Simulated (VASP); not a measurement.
# Ti9Si in VASP: a series of runs, part 2 of 2

VASP 6.6.1. Earlier steps stand in the parts before.

### Step 3. Single point, PBE+D3(BJ)

INCAR reads:

```
SYSTEM = Ti9Si
PREC     = Accurate       ! precision mode
ENCUT    = 520            ! plane-wave cutoff, eV
EDIFF    = 1E-7           ! SCF threshold, eV
ISMEAR   = 0              ! smearing method
SIGMA    = 0.1            ! smearing width, eV
LREAL    = .FALSE.        ! projectors in reciprocal space
LASPH    = .TRUE.         ! aspherical terms in the spheres
NELM     = 100            ! most SCF steps
ALGO     = Normal         ! electronic algorithm
ISIF     = 2              ! what is computed and relaxed
LWAVE    = .FALSE.        ! write WAVECAR
LCHARG   = .TRUE.         ! write CHGCAR
LDIPOL   = .TRUE.       
IDIPOL   = 3            
DIPOL    = 0.5 0.5 0.318
GGA      = PE             ! functional
IVDW     = 12             ! dispersion correction
LELF     = .TRUE.         ! ELF
LVHAR    = .TRUE.       
LVACPOTAV= .TRUE.       
NBANDS   = 67             ! bands
```

KPOINTS reads:

```
Automatic mesh
0
G
  7 6 1
  0 0 0
```

POSCAR reads:

```
Ti9Si
1.0
    4.4945043382      0.0000000000      0.0000000000
   -2.2472521691      4.7862921018      0.0000000000
    0.0000000000      0.0000000000     22.4132660637
Ti Si
9 1
Direct
    0.5255594000      0.0511188000      0.1784657349
    0.8306712800      0.6613425600      0.1953093904
    0.1357831600      0.2715663200      0.2121530459
    0.3562306800      0.7124613600      0.2795276677
    0.6645445056      0.3290253357      0.2959575213
    0.9709277949      0.9415834331      0.3131009545
    0.1918593660      0.3842771862      0.3807438705
    0.5022405383      0.0046866772      0.3942145273
    0.8055868414      0.6113259178      0.4155247181
    1.3055868414      1.1113259178      0.5136808723
```

Potentials or basis: VASP PAW PBE potentials, release 64 (Ti_sv, Si).

The run is started by

```
$ cat potpaw_PBE.64/Ti_sv/POTCAR potpaw_PBE.64/Si/POTCAR > POTCAR
$ mpirun -np 1 vasp_std > vasp.out
```

OUTCAR:

```text
SYSTEM = Ti9Si
   PREC = Accurate
   ENCUT = 520
   EDIFF = 1E-7
   ISMEAR = 0
   LREAL = .FALSE.
   LASPH = .TRUE.
   NELM = 100
   ISIF = 2
   GGA = PE
   IVDW = 12
 IVDW          = 12

 ion  position               nearest neighbor table
   1  0.526  0.051  0.178-   3 2.59   3 2.59   4 2.79
   2  0.831  0.661  0.195-   5 2.76
   3  0.136  0.272  0.212-   4 2.59   1 2.59   1 2.59   6 2.76
   4  0.356  0.712  0.280-   3 2.59   6 2.61   6 2.61   7 2.76   1 2.79
   5  0.665  0.329  0.296-   8 2.69   2 2.76
   6  0.971  0.942  0.313-   7 2.61   4 2.61   4 2.61   3 2.76   9 2.79   8 2.91   8 2.91
   7  0.192  0.384  0.381-   6 2.61   9 2.61   9 2.62   4 2.76   8 2.90   8 2.91
   8  0.502  0.005  0.394-   5 2.69   7 2.90   6 2.91   7 2.91   6 2.91  10 2.95
   9  0.806  0.611  0.416-   7 2.61   7 2.62   6 2.79
  10  0.306  0.111  0.514-   8 2.95

  LATTYP: Found a base centered orthorhombic cell.
 ALAT       =     4.4945043382
 B/A-ratio  =     2.1298420211
 C/A-ratio  =     4.9868159817

  Lattice vectors:

 A1 = (   2.2472521691,  -4.7862921018,   0.0000000000)
 A2 = (   2.2472521691,   4.7862921018,   0.0000000000)
[... 229 lines left out ...]
      5     -56.4530      2.00000
      6     -56.3498      2.00000
[... 1529 lines left out ...]
     66       1.2090      0.00000
     67       1.3554      0.00000

------------------------ aborting loop because EDIFF is reached ----------------------------------------

 Edisp (eV)   -4.23187

 E8    (eV) :    -2.0714

  FORCE on cell =-STRESS in cart. coord.  units (eV):
  Direction    XX          YY          ZZ          XY          YZ          ZX
  --------------------------------------------------------------------------------------
  -------------------------------------------------------------------------------------
  Total      -7.58961    -7.87937    -5.96582    -0.06199     0.91400     0.28127
  in kB     -25.21994   -26.18280   -19.82414    -0.20598     3.03719     0.93465
  external pressure =      -23.74 kB  Pullay stress =        0.00 kB

 VOLUME and BASIS-vectors are now :
 -----------------------------------------------------------------------------
  energy-cutoff  :      520.00
  volume of cell :      482.15
      direct lattice vectors                 reciprocal lattice vectors
     4.494504338  0.000000000  0.000000000     0.222493945  0.104464999  0.000000000
    -2.247252169  4.786292102  0.000000000     0.000000000  0.208929998  0.000000000
     0.000000000  0.000000000 22.413266064     0.000000000  0.000000000  0.044616434

 POSITION                                       TOTAL-FORCE (eV/Angst)
 -----------------------------------------------------------------------------------
      2.24725      0.24467      4.00000        -0.004486     -0.019534     -0.080144
      2.24725      3.16538      4.37752        -0.004015     -0.256465      0.380564
      0.00000      1.29980      4.75504         0.033995      0.087803     -0.140236
      0.00000      3.41005      6.26513        -0.004169      0.219347     -0.156377
      2.24740      1.57481      6.63337        -0.068665      0.093579     -0.097028
      2.24786      4.50669      7.01761         0.016138     -0.182276     -0.151580
     -0.00125      1.83926      8.53371         0.265196     -0.255653      0.736754
      2.24679      0.02243      8.83564        -0.343216     -0.092933      1.157692
      2.24691      2.92598      9.31327        -0.015225      0.314594      0.633915
      1.12328      0.53284     11.51327         0.124447      0.091539     -2.283560
 -----------------------------------------------------------------------------------
    total drift:                                0.001406     -0.000072      0.000043

  FREE ENERGIE OF THE ION-ELECTRON SYSTEM (eV)
  ---------------------------------------------------
  free  energy   TOTEN  =       -73.6769177514 eV

  energy  without entropy=      -73.5993157667  energy(sigma->0) =      -73.63811676

 vacuum level on the upper side and lower side of the slab         5.086         4.235
```

OSZICAR:

```text
N       E                     dE             d eps       ncg     rms          rms(c)
DAV:   1     0.137687164474E+04    0.13769E+04   -0.60171E+04  3532   0.165E+03
DAV:   2     0.119782341075E+03   -0.12571E+04   -0.12314E+04  3064   0.530E+02
DAV:   3    -0.432293790672E+02   -0.16301E+03   -0.15788E+03  5085   0.168E+02
[... 37 lines left out ...]
DAV:  41    -0.694450451040E+02   -0.10486E-05   -0.16620E-07  2352   0.249E-03    0.342E-03
DAV:  42    -0.694450458377E+02   -0.73366E-06   -0.88005E-08  2208   0.179E-03    0.380E-03
DAV:  43    -0.694450465204E+02   -0.68277E-06   -0.39431E-07  2944   0.379E-03    0.128E-03
DAV:  44    -0.694450467271E+02   -0.20664E-06   -0.55105E-08  1952   0.148E-03    0.103E-03
DAV:  45    -0.694450468030E+02   -0.75961E-07   -0.21149E-08  1816   0.865E-04
   1 F= -.73676918E+02 E0= -.73638117E+02  d E =-.776020E-01
```

Run time: 25 min. Hardware: 1 thread of Intel Xeon 6975P-C (Granite Rapids), shared host; peak memory 0.82 GiB.

Results:

```
Free energy                : -73.6769 eV
Largest force              : 2.289 eV/Å
Band gap on the k mesh     : zero (bands 56 and 57 overlap by 0.13 eV)
Dispersion energy per atom : -0.423 eV
```

Forces in eV/Å, atoms in the order of the input:
```
Ti  -0.004 -0.020 -0.080
Ti  -0.004 -0.256  0.381
Ti   0.034  0.088 -0.140
Ti  -0.004  0.219 -0.156
Ti  -0.069  0.094 -0.097
Ti   0.016 -0.182 -0.152
Ti   0.265 -0.256  0.737
Ti  -0.343 -0.093  1.158
Ti  -0.015  0.315  0.634
Si   0.124  0.092 -2.284
```
